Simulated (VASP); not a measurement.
# In16P16F (a cell with a defect) in VASP: single point with PBE

Aim: the single point of In16P16F (a cell with a defect) with PBE.

All numbers are computed with VASP 6.6.1; they aren't measurements. Logs are shortened: lines on timing, memory, paths and dates and some standing lists are left out, and cuts for length are marked.

### Step 1. The cell of the first run

The cell holds a defect, 33 atoms: a = 10.233 Å, b = 10.233 Å, c = 10.233 Å, α = 109.47°, β = 109.47°, γ = 109.47°.

### Step 2. Single point, PBE

Contents of INCAR:

```
SYSTEM = In16P16F
PREC = Accurate
ENCUT = 520
EDIFF = 1E-6
ISMEAR = -1
SIGMA = 0.01
LREAL = Auto
LASPH = .True.
NELM = 120
ALGO = Normal
ISIF = 2
LWAVE = .False.
LCHARG = .True.
GGA = PE
LELF = .True.
LVHAR = .True.
NBANDS = 170
NELECT = 296.0
GGA_COMPAT = .False.
```

Contents of KPOINTS:

```
Automatic mesh
0
Gamma
  1 1 1
  0.25 0.25 0.25
```

Contents of POSCAR:

```
In16P16F
1.0
   -5.9082634700      5.9082634700     -5.9082634700
    5.9082634700      5.9082634700      5.9082634700
    5.9082634700     -5.9082634700     -5.9082634700
In P F
16 16 1
Direct
   -0.0001206784      0.0013627524     -0.0053492029
   -0.0001206784      0.2618227856      0.7508331378
   -0.0001184781      0.5094781259      0.5032878129
   -0.0001204246      0.7483337570      0.2426285671
    0.2388833042     -0.0121919072      0.7425033637
    0.2482719343      0.2476699808      0.4991115435
    0.2508469718      0.4996837929      0.2507722459
    0.2532966764      0.7486285983     -0.0045433824
    0.4993060169     -0.0032831982      0.4992792747
    0.4875153274      0.2359823673      0.2384983349
    0.5004526313      0.4972888421     -0.0001480130
    0.5122452672      0.7483439123      0.7508595415
    0.7514892527     -0.0007194161      0.2507202002
    0.7489136228      0.2487168197     -0.0001940502
    0.7464668802      0.4952140362      0.7420417221
    0.7608786444      0.7488066540      0.5034986194
   -0.0001194937      0.0196672001      0.7540892553
   -0.0001191551      0.2533890047      0.4983596305
   -0.0001194937      0.4999480837      0.2480517342
   -0.0001182242      0.7483110769     -0.0092207296
    0.2482346983     -0.0033367672      0.4964882685
    0.2459344454      0.2471486770      0.2483926127
    0.2529973498      0.5024681982      0.0026556873
    0.2701941963      0.7485795991      0.7542915144
    0.4992152965     -0.0052740539      0.2488177800
    0.4951402413      0.2434859257     -0.0061559543
    0.5005463137      0.4953895531      0.7494827410
    0.5046207765      0.7482264497      0.4985824540
    0.7538234411      0.0010925376      0.0023363041
    0.7467619754      0.2493508469      0.7495386796
    0.7295681755      0.4782684480      0.4839792630
    0.7515241192      0.7483089612      0.2481309453
   -0.0001171241      0.7490491957      0.6119815100
```

Potentials or basis: VASP PAW PBE potentials, release 64 (In_d, P, F).

Started as:

```bash
$ cat potpaw_PBE.64/In_d/POTCAR potpaw_PBE.64/P/POTCAR potpaw_PBE.64/F/POTCAR > POTCAR
$ mpirun -np 1 vasp_std > vasp.out
```

OUTCAR:

```text
SYSTEM = In16P16F
   PREC = Accurate
   ENCUT = 520
   EDIFF = 1E-6
   ISMEAR = -1
   LREAL = Auto
   LASPH = .True.
   NELM = 120
   ISIF = 2
   GGA = PE
   NELECT = 296.0

 ion  position               nearest neighbor table
   1  1.000  0.001  0.995-  17 2.53  22 2.54  29 2.54  20 2.58
   2  1.000  0.262  0.751-  17 2.49  30 2.55  23 2.55  18 2.56
   3  1.000  0.509  0.503-  33 2.33  19 2.58  18 2.60  24 2.61  31 2.61   5 4.00  16 4.00
   4  1.000  0.748  0.243-  32 2.56  21 2.56  19 2.56  20 2.58
   5  0.239  0.988  0.743-  33 2.32  21 2.58  26 2.60  17 2.61  24 2.61  16 3.99   3 4.00
   6  0.248  0.248  0.499-  22 2.56  18 2.56  21 2.56  27 2.56
   7  0.251  0.500  0.251-  23 2.56  28 2.56  22 2.56  19 2.56
   8  0.253  0.749  0.995-  24 2.53  25 2.54  23 2.54  20 2.58
   9  0.499  0.997  0.499-  25 2.56  28 2.56  21 2.56  30 2.56
  10  0.488  0.236  0.238-  31 2.49  22 2.55  25 2.55  26 2.56
  11  0.500  0.497  1.000-  27 2.56  26 2.56  32 2.56  23 2.56
  12  0.512  0.748  0.751-  24 2.49  29 2.55  27 2.55  28 2.56
  13  0.751  0.999  0.251-  29 2.56  18 2.56  32 2.56  25 2.56
  14  0.749  0.249  1.000-  30 2.56  26 2.56  29 2.56  19 2.56
  15  0.746  0.495  0.742-  31 2.53  27 2.54  30 2.54  20 2.58
  16  0.761  0.749  0.503-  33 2.32  32 2.58  28 2.60  17 2.61  31 2.61   5 3.99   3 4.00
  17  1.000  0.020  0.754-   2 2.49   1 2.53  16 2.61   5 2.61
  18  1.000  0.253  0.498-   2 2.56  13 2.56   6 2.56   3 2.60
  19  1.000  0.500  0.248-   7 2.56  14 2.56   4 2.56   3 2.58
  20  1.000  0.748  0.991-  15 2.58   8 2.58   1 2.58   4 2.58
  21  0.248  0.997  0.496-   6 2.56   9 2.56   4 2.56   5 2.58
  22  0.246  0.247  0.248-   1 2.54  10 2.55   6 2.56   7 2.56
[... 8 lines left out ...]
  31  0.730  0.478  0.484-  10 2.49  15 2.53   3 2.61  16 2.61
  32  0.752  0.748  0.248-  13 2.56  11 2.56   4 2.56  16 2.58
  33  1.000  0.749  0.612-   5 2.32  16 2.32   3 2.33

  LATTYP: Found a body centered cubic cell.
 ALAT       =    11.8165269400

  Lattice vectors:

 A1 = (  -5.9082634700,   5.9082634700,  -5.9082634700)
 A2 = (   5.9082634700,   5.9082634700,   5.9082634700)
 A3 = (   5.9082634700,  -5.9082634700,  -5.9082634700)

Analysis of symmetry for initial positions (statically):
=====================================================================
 Subroutine PRICEL returns:
 Original cell was already a primitive cell.

 Routine SETGRP: Setting up the symmetry group for a
 body centered cubic supercell.

 Subroutine GETGRP returns: Found  2 space group operations
 (whereof  1 operations were pure point group operations)
 out of a pool of 48 trial point group operations.

The static configuration has the point symmetry C_1 .
[... 160 lines left out ...]
   ISYM   =      2    0-nonsym 1-usesym 2-fastsym
   POTIM  = 0.5000    time-step for ionic-motion
   TEBEG  =    0.0;   TEEND  =   0.0 temperature during run
   PSTRESS=    0.0 pullay stress
   NELECT =     296.0000    total number of electrons
   NUPDOWN=      -1.0000    fix difference up-down
   EMIN   =  10.00;   EMAX   =-10.00  energy-range for DOS
   EFERMI =   0.00;   METHOD = LEGACY
   ISMEAR =    -1;   SIGMA  =   0.01  broadening in eV -4-tet -1-fermi 0-gaus
   EFERMI_NEDOS =   21; number of points for ismear=-14 and -15
   IALGO  =     38    algorithm
   IMIX   =      4    mixing-type and parameters
     AMIX     =   0.40;   BMIX     =  1.00
     AMIX_MAG =   1.60;   BMIX_MAG =  1.00
  volume/ion in A,a.u.               =      25.00       168.70
  Fermi-wavevector in a.u.,A,eV,Ry     =   1.163301  2.198321 18.412355  1.353270
  Thomas-Fermi vector in A             =   2.299853
   LORBIT       =      0    0 simple, 1 ext, 2 COOP (PROOUT), +10 PAW based schemes
   GGA     = PE    functional components
   LHFCALC =     F    Hartree Fock is set to
   AEXX    =    0.0000 exact exchange contribution
   IVDW    =     0    specifies the selected vdW correction
   LEPSILON=     F    determine dielectric tensor
   LRPA    =     F    only Hartree local field effects (RPA)
 non-spin polarized calculation
  energy-cutoff  :      520.00
  volume of cell :      824.97
 maximum number of plane-waves:     22108
 NGX is ok and might be reduce to    80
   NGX = 39   NGY = 39   NGZ = 39

 number of electron     295.9999974 magnetization

 Free energy of the ion-electron system (eV)
  ---------------------------------------------------
  ext. energy  EPLUGINS =         0.00000000
  ---------------------------------------------------
  free energy    TOTEN  =      -130.97044649 eV

  energy without entropy =     -130.97044649  energy(sigma->0) =     -130.97044649

 E-fermi :   4.9950     XC(G=0):  -9.2501

 val. band max:        4.7505380420   @ k =   0.2500   0.2500   0.2500
 cond. band min:       6.6952323746   @ k =   0.2500   0.2500   0.2500
 fundamental gap:      1.9446943326
 Fermi energy:         4.9949924290

 k-point     1 :       0.2500    0.2500    0.2500
  band No.  band energies     occupation
      1     -17.9578      2.00000
      2      -9.3466      2.00000
      3      -9.3465      2.00000
      4      -9.3414      2.00000
      5      -9.3413      2.00000
      6      -9.3365      2.00000
[... 152 lines left out ...]
    159       7.5561      0.00000
    160       7.5569      0.00000
 [bands above 160 left out]

------------------------ aborting loop because EDIFF is reached ----------------------------------------

  FORCE on cell =-STRESS in cart. coord.  units (eV):
  Direction    XX          YY          ZZ          XY          YZ          ZX
  --------------------------------------------------------------------------------------
  -------------------------------------------------------------------------------------
  Total       22.8884935     22.8879383     22.8879383      2.1073946     -2.0908469      2.1073947
  in kB       44.4516861     44.4506078     44.4506078      4.0927658     -4.0606286      4.0927659
  external PRESSURE =      44.4509672 kB  Pullay stress =       0.0000000 kB

 VOLUME and BASIS-vectors are now :
 -----------------------------------------------------------------------------
  energy-cutoff  :      520.00
  volume of cell :      824.97
      direct lattice vectors                 reciprocal lattice vectors
    -5.908263470  5.908263470 -5.908263470     0.000000000  0.084627235 -0.084627235
     5.908263470  5.908263470  5.908263470     0.084627235  0.084627235  0.000000000
     5.908263470 -5.908263470 -5.908263470     0.084627235  0.000000000 -0.084627235

 POSITION                                       TOTAL-FORCE (eV/Angst)
 -----------------------------------------------------------------------------------
     -0.02284      0.03894    -11.77616         0.037278     -0.002542     -0.002542
      0.07549      3.01835     -8.79675         0.013628     -0.004398     -0.004398
      0.07612      5.94414     -5.87099        -0.003295      0.002594      0.002594
     -0.05269      8.89539     -2.91971        -0.000778      0.004832      0.004832
      8.81175      2.86071      0.03794         0.007876      0.002045     -0.003815
      2.94533     -0.01873     -2.95244         0.023232     -0.010070     -0.014553
[... 25 lines left out ...]
      1.44703      7.39539     -1.48502         0.001483     -0.001391     -0.003774
      2.13376      6.71740     -5.09774        -0.330728      0.315856      0.315856
 -----------------------------------------------------------------------------------
    total drift:                                0.048298      0.158160     -0.118364

  FREE ENERGIE OF THE ION-ELECTRON SYSTEM (eV)
  ---------------------------------------------------
  free  energy   TOTEN  =      -130.9704464889 eV

  energy  without entropy=     -130.9704464889  energy(sigma->0) =     -130.97044649
```

stdout:

```text
POSCAR found type information on POSCAR InP F
 POSCAR found :  3 types and      33 ions
 scaLAPACK will be used
 LDA part: xc-table for (Slater+PW92), standard interpolation
 POSCAR, INCAR and KPOINTS ok, starting setup
 FFT: planning ... GRIDC
 FFT: planning ... GRID_SOFT
 FFT: planning ... GRID
 WAVECAR not read
 entering main loop
 the old and the new charge density differ
 old charge density:   295.00000 new  296.00000
    0.273E+01
```

Run time: 18 min. Hardware: 1 thread of Intel Xeon 8259CL, shared host; peak memory 0.98 GiB.

Results:

- Free energy: -130.9704 eV
- Largest force: 0.556 eV/Å

Forces in eV/Å, atoms in the order of the input:
```
In   0.037 -0.003 -0.003
In   0.014 -0.004 -0.004
In  -0.003  0.003  0.003
In  -0.001  0.005  0.005
In   0.008  0.002 -0.004
In   0.023 -0.010 -0.015
In   0.010 -0.015 -0.006
In   0.010  0.007 -0.033
In   0.007 -0.016 -0.019
In   0.005 -0.018 -0.005
In   0.007 -0.019 -0.016
In   0.005 -0.005 -0.018
In   0.023 -0.015 -0.010
In   0.010 -0.006 -0.015
In   0.010 -0.033  0.007
In   0.008 -0.004  0.002
P    0.040 -0.014 -0.014
P    0.012 -0.015 -0.015
P    0.004 -0.001 -0.001
P   -0.015  0.016  0.016
P    0.001 -0.004 -0.001
P    0.020 -0.011 -0.013
P    0.009 -0.016 -0.014
P    0.004 -0.005 -0.051
P    0.011 -0.016 -0.018
P    0.012 -0.012 -0.011
P    0.011 -0.018 -0.016
P    0.012 -0.011 -0.012
P    0.020 -0.013 -0.011
P    0.009 -0.014 -0.016
P    0.004 -0.051 -0.005
P    0.001 -0.001 -0.004
F   -0.331  0.316  0.316
```

Caveat: the k points lie up to 0.75 Å⁻¹ apart; the cell carries a net charge on a neutralising background, which shifts energy and pressure; the cell is charged against a uniform background, so pressure and absolute levels hang on convention; spin-orbit coupling is left out, which moves the levels of the heavy elements.
